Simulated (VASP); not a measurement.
The system is Mg5O.

```
CELL_PARAMETERS angstrom
2.80871 1.62161 3.95027
-2.80871 1.62161 3.95027
0.00000 -3.24322 3.95027
ATOMIC_POSITIONS crystal
Mg 0.50000 0.50000 0.00000
Mg 0.00000 0.50000 0.50000
Mg 0.50000 0.00000 0.50000
Mg 0.78908 0.78908 0.78908
Mg 0.21092 0.21092 0.21092
O 0.50000 0.50000 0.50000
```

The cell was generated, and may not be a known phase.

- Program: VASP 6.6.1
- Task: relaxation of cell and atoms
- Functional: PBE
- Potentials or basis: VASP PAW PBE potentials, release 64 (Mg, O)
- Cutoff: 600 eV
- k mesh: 4 × 4 × 4
- Occupations: gaussian, width 0.2 eV
- Spin: no spin polarisation

At the start: pressure 23.6 GPa; volume 17.99 Å³/atom.

Problem. Where does the relaxation end?

Solution. Over 12 steps the energy falls by 1577.5 meV/atom and the volume is 18.47 Å³/atom (+2.7 %); space group R-3m (No. 166, to 0.1 Å) before and after.

Step by step:
```tsv
step	energy change (eV)	largest force (eV/Å)	pressure (GPa)	volume (Å³)
1	0.0000	9.9003	23.65	107.95
2	-6.4433	1.6673	-5.43	154.98
3	-6.4453	1.8478	-4.94	152.54
4	-7.3086	1.9453	-4.35	139.35
5	-9.0606	1.7177	4.04	104.13
6	-8.9271	0.7650	11.03	94.22
7	-9.0756	1.5233	6.04	100.72
8	-9.2697	1.2560	4.44	103.11
9	-9.3475	0.1377	4.62	102.32
10	-9.4612	0.1273	0.01	110.78
11	-9.4613	0.1219	0.11	110.56
12	-9.4651	0.0364	0.03	110.85
```

Final structure:
```xyz
6
Lattice="2.9560 1.7066 3.6621 -2.9560 1.7066 3.6621 0.0000 -3.4133 3.6621" Properties=species:S:1:pos:R:3 pbc="T T T"
Mg    0.0000    1.7066    3.6621
Mg   -1.4780   -0.8533    3.6621
Mg    1.4780   -0.8533    3.6621
Mg    0.0000    0.0000    9.6523
Mg    0.0000    0.0000    1.3339
O     0.0000    0.0000    5.4931
```

Caveat: the relaxation stopped at a loose force limit of 0.08 eV/Å, so its end isn't a converged minimum.

Time and hardware: the PBE cell relaxation behind this (6 atoms in its input) took 5.3 min of wall time on one MPI rank of Intel Xeon 8481C. Launch command: `mpirun -np 1 vasp_std > vasp.out`. The host was shared with other jobs.
